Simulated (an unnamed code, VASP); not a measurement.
# Ca in VASP and in the unnamed code

INCAR

```
ALGO     = Normal         # electronic algorithm
EDIFF    = 1E-6           # SCF threshold, eV
ENCUT    = 500            # plane-wave cutoff, eV
GGA      = PS             # functional
GGA_COMPAT= False        
ISIF     = 2              # what is computed and relaxed
ISMEAR   = -4             # smearing method
LASPH    = True           # aspherical terms in the spheres
LCHARG   = False          # write CHGCAR
LREAL    = False          # projectors in reciprocal space
LWAVE    = False          # write WAVECAR
NBANDS   = 11             # bands
NELM     = 120            # most SCF steps
PREC     = Accurate       # precision mode
SIGMA    = 0.1            # smearing width, eV
```

KPOINTS

```
k-points
0
Gamma
  14 14 14
```

POSCAR

```
Ca
1.0
    0.0000000000      2.7273233714      2.7273233714
    2.7273233714      0.0000000000      2.7273233714
    2.7273233714      2.7273233714      0.0000000000
Ca
1
Direct
    0.0000000000      0.0000000000      0.0000000000
```

Input for the unnamed code:

```yaml
crystal:
  lattice:
    - [0.0, 2.7273233714, 2.7273233714]
    - [2.7273233714, 0.0, 2.7273233714]
    - [2.7273233714, 2.7273233714, 0.0]
  atoms:
    - { symbol: Ca, position: [0.0, 0.0, 0.0] }
basis:
  ecutwfc: 420
kpoints:
  mp_grid: { grid: [14, 14, 14] }
hamiltonian:
  xc: pbesol
scf:
  occupations: { method: tetrahedron_uncorrected }
output:
  forces: true
  eigenvalues: true
  stress: true
```

Alike in both runs: task single point; functional PBEsol; k mesh 14 × 14 × 14; no spin polarisation.

|  | VASP | unnamed code |
| --- | --- | --- |
| version | VASP 6.6.1 | unnamed code |
| potentials or method | VASP PAW PBE potentials, release 64 (Ca_sv) | scalar-relativistic, plane waves, PAW |
| plane-wave cutoff (eV) | 500 | 420 |
| occupations | tetrahedron | tetrahedron-uncorrected |
| valence electrons in the cell | 10 | 10 |

|  | VASP | unnamed code | unnamed code less VASP |
| --- | --- | --- | --- |
| gap on the k mesh at the Fermi level (eV) | none | none | - |
| pressure (GPa) | -0.1 | -0.1 | +0.01 |

VASP's potentials were made for PBE, not for PBEsol. A gap of «none» marks a metal or a gap that the smearing closes. The unnamed code's warnings: band table not solved further.

Time and hardware:

- unnamed code: 0.76 s of wall time on 4 threads of an Arm Neoverse V1, started by `dft run input.yaml --threads 4 --pin off --max-ram 9216MiB --backend cpu --events-out ev --progress --plain --runs-dir out`.

Each run was timed once on a shared host, so it is rough. A run may also have computed things that aren't shown. The unnamed code was a development build.
